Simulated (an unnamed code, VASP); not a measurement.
**Two plane-wave programs on MgO**

File INCAR:

```
PREC = Accurate
ENCUT = 520
EDIFF = 1E-6
ISMEAR = 0
SIGMA = 0.05
LREAL = F
LASPH = T
NELM = 80
ALGO = Normal
ISIF = 2
LWAVE = F
LCHARG = T
GGA = CA
LELF = T
LVHAR = T
NBANDS = 26
```

File KPOINTS:

```
regular mesh
0
Gamma
  6 6 6
```

The input POSCAR:

```
MgO
1.0
    4.1607146133      0.0000000000      0.0000000000
    0.0000000000     -4.1607146133      0.0000000000
    0.0000000000      0.0000000000     -4.1607146133
Mg O
4 4
Direct
   -0.0176746333      1.0176746333      1.0499914124
    0.5000000000      0.5000000000      1.0000000000
    0.5000000000      1.0000000000      0.5000000000
    0.0000000000      0.5000000000      0.5000000000
    0.5000000000      0.0000000000      0.0000000000
    0.0000000000      0.5000000000      0.0000000000
    0.0000000000      0.0000000000      0.5000000000
    0.5000000000      0.5000000000      0.5000000000
```

Input for the unnamed code:

```yaml
crystal:
  lattice:
    - [4.1607146133, 0.0, 0.0]
    - [0.0, -4.1607146133, 0.0]
    - [0.0, 0.0, -4.1607146133]
  atoms:
    - { symbol: Mg, position: [-0.0176746333, 1.0176746333, 1.0499914124] }
    - { symbol: Mg, position: [0.5, 0.5, 1.0] }
    - { symbol: Mg, position: [0.5, 1.0, 0.5] }
    - { symbol: Mg, position: [0.0, 0.5, 0.5] }
    - { symbol: O, position: [0.5, 0.0, 0.0] }
    - { symbol: O, position: [0.0, 0.5, 0.0] }
    - { symbol: O, position: [0.0, 0.0, 0.5] }
    - { symbol: O, position: [0.5, 0.5, 0.5] }
basis:
  ecutwfc: 420
kpoints:
  mp_grid: { grid: [6, 6, 6] }
hamiltonian:
  xc: lda
  pseudopotentials: { kind: paw, paw: { folder: soft_1 } }
scf:
  occupations: { method: gaussian, width: 0.05 }
output:
  forces: true
  stress: true
  eigenvalues: true
  write_density: true
  write_potential: true
  elf: true
  volumetric_format: npy
```

Alike in both runs: task single point; functional LDA; k mesh 6 × 6 × 6; occupations gaussian, width 0.05 eV; no spin polarisation.

|  | VASP | unnamed code |
| --- | --- | --- |
| version | VASP 6.6.1 | unnamed code |
| potentials or method | VASP PAW LDA potentials, release 64 (Mg, O), cutoff 520 eV | scalar-relativistic, plane waves, PAW |
| valence electrons in the cell | 32 | 64 |

```tsv
	VASP	unnamed code	unnamed code less VASP
gap on the k mesh at the Fermi level (eV)	5.01	5.02	+0.004
least direct gap on the mesh (eV)	5.01	5.02	+0.004
pressure (GPa)	0.0	1.8	+1.77
traceless stress, the component that is largest in VASP (GPa)	2.52	2.43	-0.094
rms of the force components (eV/Å)	0.651	0.633	-0.0178
```

LDA's correlation is that of Perdew and Zunger in VASP and of Perdew and Wang (1992) in the unnamed code. Atom by atom the forces differ by 0.018 eV/Å (rms over components). VASP's potentials hold 32 valence electrons a cell and the unnamed code's 64, so a difference there can come from the potentials and not from the codes.

Time and hardware:

- unnamed code: 25 s of wall time on 2 threads of an Arm Neoverse N1, started by `dft run input.yaml --threads 2 --pin off --max-ram 4096MiB --backend cpu --events-out ev --progress --plain --runs-dir out`.

Each time is that of a single run on a host shared with other jobs, which can slow it. A time includes anything else that the run computed. The unnamed code was a development build.
